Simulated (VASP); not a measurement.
Set up this calculation in VASP 6.6.1, as the native input.

```
Task                   : single point
Functional             : LDA
Potentials or basis    : VASP PAW LDA potentials, release 64 (Co)
Cutoff                 : 520 eV
k mesh                 : 18 × 18 × 18
Occupations            : fermi-dirac, width 0.1 eV
Spin                   : no spin polarisation
Dipole correction      : no
Further INCAR settings : ALGO = Normal; EDIFF = 1e-06; NBANDS = 10
```

The structure of Co lies in POSCAR:

```
Co
1.0
    0.0000000000      1.6413502762      1.6413502762
    1.6413502762      0.0000000000      1.6413502762
    1.6413502762      1.6413502762      0.0000000000
Co
1
Direct
    0.0000000000      0.0000000000      0.0000000000
```

This cell differs from its parent crystal: volume scaled by 0.92.

One way to write it, as run:

INCAR

```
SYSTEM = Co
PREC = Accurate ; ENCUT = 520
EDIFF = 1E-6 ; ISMEAR = -1
SIGMA = 0.1 ; LREAL = .FALSE.
LASPH = .TRUE. ; NELM = 100
ALGO = Normal ; ISIF = 2
LWAVE = .FALSE. ; LCHARG = .FALSE.
NBANDS = 10
```

KPOINTS

```
regular mesh
0
G
  18 18 18
  0 0 0
```

Potentials or basis: VASP PAW LDA potentials, release 64 (Co).

Command:

```bash
$ cat potpaw_LDA.64/Co/POTCAR > POTCAR
$ mpirun -np 1 vasp_std > vasp.out
```

Results of the run:

```json
{
  "Pressure": "30.3 GPa"
}
```

Caveat: the run has no spin polarisation.

Run time: 10 s on 1 thread of Intel(R) Xeon(R) Platinum 8375C CPU @ 2.90GHz (Ice Lake), with other jobs on the host, peak memory 0.13 GiB.
